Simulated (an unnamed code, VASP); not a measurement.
## Two plane-wave programs on Ga

The input INCAR:

```
  PREC = Accurate
  ENCUT = 500
  EDIFF = 1E-6
  ISMEAR = 0
  SIGMA = 0.1
  LREAL = F
  LASPH = T
  NELM = 120
  ALGO = Normal
  ISIF = 2
  LWAVE = F
  LCHARG = T
  GGA = PE
  LELF = T
  LVHAR = T
  NBANDS = 12
  GGA_COMPAT = F
```

Contents of KPOINTS:

```
Automatic mesh
0
Gamma
  24 24 10
```

Contents of POSCAR:

```
Ga
1.0
    2.0949332848      0.0000000000      0.0000000000
   -1.0474666424      1.8142654438      0.0000000000
    0.0000000000      0.0000000000      4.4735773783
Ga
1
Direct
    0.0000000000      0.0000000000      0.0000000000
```

Input for the unnamed code:

```yaml
crystal:
  lattice:
    - [2.0949332848, 0.0, 0.0]
    - [-1.0474666424, 1.8142654438, 0.0]
    - [0.0, 0.0, 4.4735773783]
  atoms:
    - { symbol: Ga, position: [0.0, 0.0, 0.0] }
basis:
  ecutwfc: 420
kpoints:
  mp_grid: { grid: [24, 24, 10] }
hamiltonian:
  xc: pbe
scf:
  occupations: { method: gaussian, width: 0.1 }
output:
  forces: true
  stress: true
  eigenvalues: true
```

Alike in both runs: task single point; functional PBE; k mesh 24 × 24 × 10; occupations gaussian, width 0.1 eV; no spin polarisation.

|  | VASP | unnamed code |
| --- | --- | --- |
| version | VASP 6.6.1 | unnamed code |
| potentials or method | VASP PAW PBE potentials, release 64 (Ga_d) | scalar-relativistic, plane waves, PAW |
| plane-wave cutoff (eV) | 500 | 420 |
| valence electrons in the cell | 13 | 13 |

|  | VASP | unnamed code | unnamed code less VASP |
| --- | --- | --- | --- |
| gap on the k mesh at the Fermi level (eV) | none | none | - |
| pressure (GPa) | 98.2 | 97.5 | -0.66 |
| traceless stress, the component that is largest in VASP (GPa) | -99.23 | -98.47 | +0.755 |

A gap of «none» marks a metal or a gap that the smearing closes. Both programs put the cell under a high pressure, so it lies far from rest at this level. With one functional, cell and mesh, what is left measures potentials, basis and numerics.

Noted on VASP's run: the cell as given lies far from equilibrium.

Time and hardware:

- unnamed code: 9.3 s of wall time on 1 thread (processor not recorded), started by `dft run input.yaml --threads 1 --pin off --max-ram 1331MiB --backend cpu --events-out ev --progress --plain --runs-dir out`.

Each run was timed once on a host shared with other jobs, which can slow it. A time includes anything else that the run computed. The unnamed code was a development build.
